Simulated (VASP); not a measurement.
# Cl (Cmce) in VASP: a series of runs

Runs on Cl. Level: PBE. Tasks: single point.

Everything below comes from runs of VASP 6.6.1. Logs are shortened: lines on timing, memory, paths and dates and some standing lists are left out, and cuts for length are marked.

### Step 1. The cell of the first run

The structure is orthorhombic, space group Cmce (No. 64). Conventional cell: a = 6.532 Å, b = 4.673 Å, c = 8.526 Å, α = 90.00°, β = 90.00°, γ = 90.00°. Within 2.8 Å of Cl (site symmetry m) lie 1 Cl at 2.09 Å.

### Step 2. Single point, PBE

Contents of INCAR:

```
SYSTEM = Cl
PREC     = Accurate       ! precision mode
ENCUT    = 500            ! plane-wave cutoff, eV
EDIFF    = 1E-6           ! SCF threshold, eV
ISMEAR   = 0              ! smearing method
SIGMA    = 0.01           ! smearing width, eV
LREAL    = .False.        ! projectors in reciprocal space
LASPH    = .True.         ! aspherical terms in the spheres
NELM     = 120            ! most SCF steps
ALGO     = Normal         ! electronic algorithm
ISIF     = 2              ! what is computed and relaxed
LWAVE    = .False.        ! write WAVECAR
LCHARG   = .False.        ! write CHGCAR
GGA      = PE             ! functional
NBANDS   = 22             ! bands
GGA_COMPAT= .False.
```

Contents of KPOINTS:

```
Automatic mesh
0
Gamma
  6 6 3
  0 0 0
```

Contents of POSCAR:

```
Cl
1.0
    3.2660787901     -2.3366223458      0.0000000000
    3.2660787901      2.3366223458      0.0000000000
    0.0000000000      0.0000000000      8.5260753152
Cl
4
Direct
    0.8700000000      0.1300000000      0.1000000000
    0.6300000000      0.3700000000      0.6000000000
    0.1300000000      0.8700000000      0.9000000000
    0.3700000000      0.6300000000      0.4000000000
```

Potentials or basis: VASP PAW PBE potentials, release 64 (Cl).

The run is started by

```
$ cat potpaw_PBE.64/Cl/POTCAR > POTCAR
$ mpirun -np 1 vasp_std > vasp.out
```

OUTCAR:

```text
SYSTEM = Cl
   PREC = Accurate
   ENCUT = 500
   EDIFF = 1E-6
   ISMEAR = 0
   LREAL = .False.
   LASPH = .True.
   NELM = 120
   ISIF = 2
   GGA = PE

 ion  position               nearest neighbor table
   1  0.870  0.130  0.100-   3 2.09
   2  0.630  0.370  0.600-   4 2.09
   3  0.130  0.870  0.900-   1 2.09
   4  0.370  0.630  0.400-   2 2.09

  LATTYP: Found a base centered orthorhombic cell.
 ALAT       =     4.6732446916
 B/A-ratio  =     1.3977777778
 C/A-ratio  =     1.8244444445

  Lattice vectors:

 A1 = (  -3.2660787901,  -2.3366223458,   0.0000000000)
 A2 = (   3.2660787901,  -2.3366223458,   0.0000000000)
 A3 = (   0.0000000000,   0.0000000000,   8.5260753152)

Analysis of symmetry for initial positions (statically):
=====================================================================
 Subroutine PRICEL returns:
 Original cell was already a primitive cell.

 Routine SETGRP: Setting up the symmetry group for a
 base centered orthorhombic supercell.

 Subroutine GETGRP returns: Found  8 space group operations
 (whereof  4 operations were pure point group operations)
 out of a pool of  8 trial point group operations.

The static configuration has the point symmetry C_2h.
 The point group associated with its full space group is D_2h.

Analysis of symmetry for dynamics (positions and initial velocities):
=====================================================================
 Subroutine PRICEL returns:
 Original cell was already a primitive cell.

 Routine SETGRP: Setting up the symmetry group for a
 base centered orthorhombic supercell.

 Subroutine GETGRP returns: Found  8 space group operations
 (whereof  4 operations were pure point group operations)
 out of a pool of  8 trial point group operations.

The dynamic configuration has the point symmetry C_2h.
 The point group associated with its full space group is D_2h.

 Subroutine INISYM returns: Found  8 space group operations
 (whereof  4 operations are pure point group operations),
 and found     1 'primitive' translations

----------------------------------------------------------------------------------------

                                     Primitive cell

  volume of cell :     130.1351

  direct lattice vectors                    reciprocal lattice vectors
     3.266078790 -2.336622346  0.000000000     0.153088775 -0.213984087  0.000000000
     3.266078790  2.336622346  0.000000000     0.153088775  0.213984087  0.000000000
     0.000000000  0.000000000  8.526075315     0.000000000  0.000000000  0.117287259

[... 89 lines left out ...]
   EDIFFG = 0.1E-04   stopping-criterion for IOM
   NSW    =      0    number of steps for IOM
   IBRION =     -1    ionic relax: 0-MD 1-quasi-New 2-CG
   NFREE  =      0    steps in history (QN), initial steepest desc. (CG)
   ISIF   =      2    stress and relaxation
   ISYM   =      2    0-nonsym 1-usesym 2-fastsym
   POTIM  = 0.5000    time-step for ionic-motion
   TEBEG  =    0.0;   TEEND  =   0.0 temperature during run
   PSTRESS=    0.0 pullay stress
   NELECT =      28.0000    total number of electrons
   NUPDOWN=      -1.0000    fix difference up-down
   EMIN   =  10.00;   EMAX   =-10.00  energy-range for DOS
   EFERMI =   0.00;   METHOD = LEGACY
   ISMEAR =     0;   SIGMA  =   0.01  broadening in eV -4-tet -1-fermi 0-gaus
   EFERMI_NEDOS =   21; number of points for ismear=-14 and -15
   IALGO  =     38    algorithm
   IMIX   =      4    mixing-type and parameters
     AMIX     =   0.40;   BMIX     =  1.00
     AMIX_MAG =   1.60;   BMIX_MAG =  1.00
  volume/ion in A,a.u.               =      32.53       219.55
  Fermi-wavevector in a.u.,A,eV,Ry     =   0.980986  1.853794 13.093338  0.962333
  Thomas-Fermi vector in A             =   2.111958
   LORBIT       =      0    0 simple, 1 ext, 2 COOP (PROOUT), +10 PAW based schemes
   GGA     = PE    functional components
   LHFCALC =     F    Hartree Fock is set to
   AEXX    =    0.0000 exact exchange contribution
   IVDW    =     0    specifies the selected vdW correction
   LEPSILON=     F    determine dielectric tensor
   LRPA    =     F    only Hartree local field effects (RPA)
 non-spin polarized calculation
 Gauss-broadening in eV      SIGMA  =   0.01
  energy-cutoff  :      500.00
  volume of cell :      130.14
 maximum number of plane-waves:      3340
 NGX is ok and might be reduce to    30

 number of electron      27.9999999 magnetization

 Free energy of the ion-electron system (eV)
  ---------------------------------------------------
  ext. energy  EPLUGINS =         0.00000000
  ---------------------------------------------------
  free energy    TOTEN  =        -7.22516972 eV

  energy without entropy =       -7.22516972  energy(sigma->0) =       -7.22516972

 E-fermi :  -1.4696     XC(G=0):  -7.2672

 val. band max:       -1.5239291454   @ k =   0.5000   0.5000   0.0000
 cond. band min:       0.6133070487   @ k =   0.0000   0.0000   0.0000
 fundamental gap:      2.1372361941
 Fermi energy:        -1.4696445998

 k-point     1 :       0.0000    0.0000    0.0000
  band No.  band energies     occupation
      1     -17.3958      2.00000
      2     -17.2329      2.00000
      3     -14.0286      2.00000
      4     -13.6513      2.00000
      5      -6.3075      2.00000
      6      -5.7148      2.00000
[... 589 lines left out ...]
     21       8.6320      0.00000
     22       9.3676      0.00000

 [... further k-points ...]

------------------------ aborting loop because EDIFF is reached ----------------------------------------

  FORCE on cell =-STRESS in cart. coord.  units (eV):
  Direction    XX          YY          ZZ          XY          YZ          ZX
  --------------------------------------------------------------------------------------
  -------------------------------------------------------------------------------------
  Total        0.4713701     -1.9210015     -3.8288736      0.0000000      0.0000000      0.0000000
  in kB        5.8033429    -23.6506970    -47.1397490      0.0000000      0.0000000      0.0000000
  external PRESSURE =     -21.6623677 kB  Pullay stress =       0.0000000 kB

 VOLUME and BASIS-vectors are now :
 -----------------------------------------------------------------------------
  energy-cutoff  :      500.00
  volume of cell :      130.14
      direct lattice vectors                 reciprocal lattice vectors
     3.266078790 -2.336622346  0.000000000     0.153088775 -0.213984087  0.000000000
     3.266078790  2.336622346  0.000000000     0.153088775  0.213984087  0.000000000
     0.000000000  0.000000000  8.526075315     0.000000000  0.000000000  0.117287259

 POSITION                                       TOTAL-FORCE (eV/Angst)
 -----------------------------------------------------------------------------------
      3.26608     -1.72910      0.85261         0.000000     -0.778908     -0.943859
      3.26608     -0.60752      5.11565         0.000000      0.778908     -0.943859
      3.26608      1.72910      7.67347         0.000000      0.778908      0.943859
      3.26608      0.60752      3.41043         0.000000     -0.778908      0.943859
 -----------------------------------------------------------------------------------
    total drift:                                0.000000     -0.000000     -0.000000

  FREE ENERGIE OF THE ION-ELECTRON SYSTEM (eV)
  ---------------------------------------------------
  free  energy   TOTEN  =        -7.2251697224 eV

  energy  without entropy=       -7.2251697224  energy(sigma->0) =       -7.22516972
```

OSZICAR:

```text
N       E                     dE             d eps       ncg     rms          rms(c)
DAV:   1     0.178744512381E+03    0.17874E+03   -0.11565E+04  1144   0.103E+03
DAV:   2     0.628912545712E+01   -0.17246E+03   -0.16713E+03  1620   0.194E+02
DAV:   3    -0.758982967298E+01   -0.13879E+02   -0.13821E+02  1474   0.632E+01
DAV:   4    -0.777223114653E+01   -0.18240E+00   -0.18233E+00  1482   0.881E+00
DAV:   5    -0.777556434772E+01   -0.33332E-02   -0.33331E-02  1516   0.117E+00    0.128E+01
DAV:   6    -0.736947363236E+01    0.40609E+00   -0.26872E-01  1432   0.287E+00    0.839E+00
DAV:   7    -0.723554898594E+01    0.13392E+00   -0.58237E-01  1426   0.411E+00    0.795E-01
DAV:   8    -0.722482701158E+01    0.10722E-01   -0.65488E-02  1312   0.148E+00    0.362E-01
DAV:   9    -0.722499566008E+01   -0.16865E-03   -0.14283E-03  1426   0.239E-01    0.642E-02
DAV:  10    -0.722516252590E+01   -0.16687E-03   -0.16811E-04  1524   0.833E-02    0.623E-02
DAV:  11    -0.722516898618E+01   -0.64603E-05   -0.45440E-05  1432   0.378E-02    0.899E-03
DAV:  12    -0.722516972241E+01   -0.73622E-06   -0.44255E-06  1408   0.132E-02
   1 F= -.72251697E+01 E0= -.72251697E+01  d E =-.832070E-17
```

stdout:

```text
POSCAR found type information on POSCAR Cl
 POSCAR found :  1 types and       4 ions
 scaLAPACK will be used
 LDA part: xc-table for (Slater+PW92), standard interpolation
 POSCAR, INCAR and KPOINTS ok, starting setup
 FFT: planning ... GRIDC
 FFT: planning ... GRID_SOFT
 FFT: planning ... GRID
 WAVECAR not read
 entering main loop
```

Wall time 61 s (1 thread of Intel Xeon 8481C, shared host); peak memory 0.23 GiB.

What came out:

| Quantity | Value |
| --- | --- |
| Free energy | -7.2252 eV |
| Pressure | -2.2 GPa |
| Largest force | 1.224 eV/Å |
| Band gap on the k mesh | 2.14 eV (least direct gap 2.19 eV) |

Forces in eV/Å, atoms in the order of the input:
```
Cl   0.000 -0.779 -0.944
Cl   0.000  0.779 -0.944
Cl   0.000  0.779  0.944
Cl   0.000 -0.779  0.944
```

Caveat: the stress differs along the axes, from -5 to 1 GPa; this functional lacks dispersion, which holds the molecules together, so the pressure and a relaxed volume are unreliable; forces of over 1 eV/Å act on the atoms, so gaps and moduli don't describe the material at rest. A k mesh can miss the band edges.

### Step 3. Single point, PBE

This run uses another cell than the first one, of 30.21 Å³/atom.

Contents of INCAR:

```
SYSTEM = Cl
  ALGO = Normal
  EDIFF = 1E-6
  ENCUT = 500
  GGA = PE
  GGA_COMPAT = .False.
  ISIF = 2
  ISMEAR = 0
  LASPH = .True.
  LCHARG = .True.
  LELF = .True.
  LREAL = .False.
  LVHAR = .True.
  LWAVE = .False.
  NBANDS = 22
  NELM = 120
  PREC = Accurate
  SIGMA = 0.01
```

Contents of KPOINTS:

```
k-points
0
Gamma
  6 6 3
  0 0 0
```

Contents of POSCAR:

```
Cl
1.0
    3.1863863250     -2.2796086586      0.0000000000
    3.1863863250      2.2796086586      0.0000000000
    0.0000000000      0.0000000000      8.3180387054
Cl
4
Direct
    0.8700000000      0.1300000000      0.1000000000
    0.6300000000      0.3700000000      0.6000000000
    0.1300000000      0.8700000000      0.9000000000
    0.3700000000      0.6300000000      0.4000000000
```

Potentials or basis: VASP PAW PBE potentials, release 64 (Cl).

The run is started by

```
$ cat potpaw_PBE.64/Cl/POTCAR > POTCAR
$ mpirun -np 1 vasp_std > vasp.out
```

Run time: 78 s. Hardware: 1 thread of Intel Xeon 8481C, shared host; peak memory 0.23 GiB.

It converged, with:

- Free energy: -7.3078 eV
- Pressure: -0.7 GPa
- Largest force: 0.567 eV/Å
- Band gap on the k mesh: 2.39 eV (least direct gap 2.45 eV)

Forces on the atoms (eV/Å):
```
Cl   0.000 -0.398 -0.404
Cl   0.000  0.398 -0.404
Cl   0.000  0.398  0.404
Cl   0.000 -0.398  0.404
```

Stress tensor (GPa, compression positive):
```
 0.94  0.00  0.00
 0.00 -0.93  0.00
 0.00  0.00 -2.18
```

Levels at points of the mesh, in eV from the valence-band top:
```csv
k point,band 10,band 11,band 12,band 13,band 14,band 15,band 16,band 17,band 18,band 19
"(0.00, 0.00, 0.00)",-2.04,-0.65,-0.37,-0.13,-0.05,2.39,2.94,6.90,7.66,8.97
"(0.50, 0.00, 0.00)",-2.31,-0.46,-0.46,-0.14,-0.14,2.76,2.76,8.46,8.46,9.95
"(0.50, 0.50, 0.00)",-2.66,-0.87,-0.82,-0.33,0.00,2.48,2.67,8.78,8.81,8.89
```

Caveat: this functional lacks dispersion, which holds the molecules together, so the pressure and a relaxed volume are unreliable. A k mesh can miss the band edges.

### Step 4. Single point, PBE

This run uses another cell than the first one, of 27.89 Å³/atom.

Contents of INCAR:

```
SYSTEM = Cl
  PREC = Accurate
  ENCUT = 500
  EDIFF = 1E-6
  ISMEAR = 0
  SIGMA = 0.01
  LREAL = .False.
  LASPH = .True.
  NELM = 120
  ALGO = Normal
  ISIF = 2
  LWAVE = .False.
  LCHARG = .False.
  GGA = PE
  NBANDS = 22
  GGA_COMPAT = .False.
```

Contents of KPOINTS:

```
Automatic mesh
0
Gamma
  6 6 3
  0 0 0
```

Contents of POSCAR:

```
Cl
1.0
    3.1024947895     -2.2195908669      0.0000000000
    3.1024947895      2.2195908669      0.0000000000
    0.0000000000      0.0000000000      8.0990404521
Cl
4
Direct
    0.8700000000      0.1300000000      0.1000000000
    0.6300000000      0.3700000000      0.6000000000
    0.1300000000      0.8700000000      0.9000000000
    0.3700000000      0.6300000000      0.4000000000
```

The run is started by

```
$ cat potpaw_PBE.64/Cl/POTCAR > POTCAR
$ mpirun -np 1 vasp_std > vasp.out
```

It took 55 s on 1 thread of AMD EPYC (Zen 3), shared host; peak memory 0.18 GiB.

The run converged. Its results:

* Free energy: -7.2854 eV
* Pressure: 1.5 GPa
* Largest force: 0.336 eV/Å
* Band gap on the k mesh: 2.70 eV (least direct gap 2.75 eV)

Forces on the atoms (eV/Å):
```
Cl   0.000  0.117  0.315
Cl   0.000 -0.117  0.315
Cl   0.000 -0.117 -0.315
Cl   0.000  0.117 -0.315
```

Stress tensor (GPa, compression positive):
```
1.49 0.00 0.00
0.00 1.30 0.00
0.00 0.00 1.72
```

Levels at points of the mesh, in eV from the valence-band top:
```tsv
k point	band 11	band 12	band 13	band 14	band 15	band 16	band 17	band 18
(0.00, 0.00, 0.00)	-0.75	-0.43	-0.16	-0.06	2.70	3.28	6.99	7.54
(0.50, 0.00, 0.00)	-0.55	-0.55	-0.16	-0.16	3.09	3.09	8.30	8.30
(0.50, 0.50, 0.00)	-1.05	-0.96	-0.39	0.00	2.76	2.94	8.59	8.70
```

Caveat: this functional lacks dispersion, which holds the molecules together, so the pressure and a relaxed volume are unreliable.

### Step 5. Summary

```tsv
cell	gap on the mesh (eV)	pressure (GPa)	largest force (eV/Å)
a = 4.016, b = 4.016, c = 8.526 Å, angles 90.0, 90.0, 71.2°, 4 atoms	2.14	-2.2	1.22
a = 3.918, b = 3.918, c = 8.318 Å, angles 90.0, 90.0, 71.2°, 4 atoms	2.39	-0.7	0.57
a = 3.815, b = 3.815, c = 8.099 Å, angles 90.0, 90.0, 71.2°, 4 atoms	2.70	1.5	0.34
```

Alike in all rows: task single point; level PBE; potentials or basis VASP PAW PBE potentials, release 64 (Cl); no spin polarisation; k mesh 6 × 6 × 3; cutoff (eV) 500; smearing gaussian 0.01 eV.

Caveats: this functional lacks dispersion, which holds the molecules together, so the pressure and a relaxed volume are unreliable; the stress differs along the axes, from -5 to 1 GPa (at least some runs); forces of over 1 eV/Å act on the atoms, so gaps and moduli don't describe the material at rest (at least some runs).

Total energies depend on the potentials used, so only differences within one code and one set of settings carry meaning.
